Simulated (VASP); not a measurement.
A run of VASP 6.6.1 is set up as follows.

File INCAR:

```
SYSTEM = TiIn2
PREC     = Accurate       ! precision mode
ENCUT    = 600            ! plane-wave cutoff, eV
EDIFF    = 1E-7           ! SCF threshold, eV
ISMEAR   = 0              ! smearing method
SIGMA    = 0.1            ! smearing width, eV
LREAL    = .False.        ! projectors in reciprocal space
LASPH    = .True.         ! aspherical terms in the spheres
NELM     = 60             ! most SCF steps
ALGO     = Fast           ! electronic algorithm
ISIF     = 3              ! what is computed and relaxed
LWAVE    = .False.        ! write WAVECAR
LCHARG   = .False.        ! write CHGCAR
GGA      = PE             ! functional
IBRION   = 2              ! ionic algorithm
NSW      = 100            ! ionic steps
EDIFFG   = -0.01          ! ionic threshold
```

The input KPOINTS:

```
regular mesh
0
Gamma
  16 16 8
  0 0 0
```

File POSCAR:

```
TiIn2
1.0
    3.0662697191      0.0000000000      0.0000000000
    0.0000000000      3.0662697191      0.0000000000
    0.0000000000      0.0000000000      7.0673438714
Ti In
1 2
Direct
    0.0000000000      0.0000000000      0.0000000000
    0.5000000000      0.5000000000      0.2935551032
    0.5000000000      0.5000000000      0.7064448968
```

Potentials or basis: VASP PAW PBE potentials, release 64 (Ti_sv, In_d).

Command:

```sh
$ cat potpaw_PBE.64/Ti_sv/POTCAR potpaw_PBE.64/In_d/POTCAR > POTCAR
$ mpirun -np 1 vasp_std > vasp.out
```

(1) What does it give for the space group after relaxing (to 0.1 Å)?

(2) Estimate the relaxed volume.

## Answers

(1) P4/mmm (No. 123).

(2) 22.12 Å³/atom.

The PBE cell relaxation behind this (3 atoms in its input) took 57 min of wall time on one MPI rank of Intel Xeon Platinum 8259CL (Skylake/Cascade Lake). The host was shared, so the time is rough.
